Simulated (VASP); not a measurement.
Input of a VASP 6.6.1 run:

INCAR

```
PREC = Accurate
ENCUT = 500
EDIFF = 1E-7
ISMEAR = 0
SIGMA = 0.1
LREAL = False
LASPH = True
NELM = 200
ALGO = Normal
ISIF = 3
LWAVE = False
LCHARG = False
GGA = PE
IBRION = 2
NSW = 90
EDIFFG = -0.04
GGA_COMPAT = False
NELMIN = 4
LMAXMIX = 6
```

KPOINTS

```
Automatic mesh
0
Gamma
  4 4 4
```

POSCAR

```
HoAuCl4
1.0
    0.0000000000      4.3104372700      4.3104372700
    4.3104372700      0.0000000000      4.3104372700
    4.3104372700      4.3104372700      0.0000000000
Ho Au Cl
1 1 4
Direct
    0.7500000000      0.7500000000      0.7500000000
    0.0000000000      0.0000000000      0.0000000000
    0.8749721900      0.3750092700      0.3750092700
    0.3750092700      0.3750092700      0.3750092700
    0.3750092700      0.8749721900      0.3750092700
    0.3750092700      0.3750092700      0.8749721900
```

Potentials or basis: VASP PAW PBE potentials, release 64 (Ho_3, Au, Cl), 4f in core.

The run is started by

```bash
$ cat potpaw_PBE.64/Ho_3/POTCAR potpaw_PBE.64/Au/POTCAR potpaw_PBE.64/Cl/POTCAR > POTCAR
$ mpirun -np 1 vasp_std > vasp.out
```

**Question.** Predict the relaxed volume.

**Answer.** 22.10 Å³/atom.

**Question.** Predict the band gap on the k mesh.

**Answer.** Zero (bands 24 and 25 overlap by 0.25 eV).

**Question.** Estimate the space group after relaxing (to 0.1 Å).

**Answer.** F-43m (No. 216).

**Question.** Estimate the relaxed cell.

**Answer.** a = 5.724 Å, b = 5.724 Å, c = 5.724 Å, α = 60.00°, β = 60.00°, γ = 60.00°.

Step by step:
```csv
step,energy change (eV),largest force (eV/Å),pressure (GPa),volume (Å³)
1,0.0000,0.0282,-5.74,160.17
2,-0.5560,0.0062,-2.13,139.02
3,-0.6047,0.0004,-0.21,132.58
```

Caveat: the volume moved by over 15 % at a fixed basis, so the end points are rough; spin-orbit coupling is left out, which moves the levels of the heavy elements; the 4f electrons are frozen in the core, so they carry no moment and show no levels; the run has no spin polarisation. With open d or f shells a metallic result of PBE can be an artefact of self-interaction; +U or a hybrid may open a gap.

The PBE cell relaxation behind this (6 atoms in its input) took 2 min on one MPI rank of Intel Xeon 6975P-C (Granite Rapids). The host was shared with other jobs.
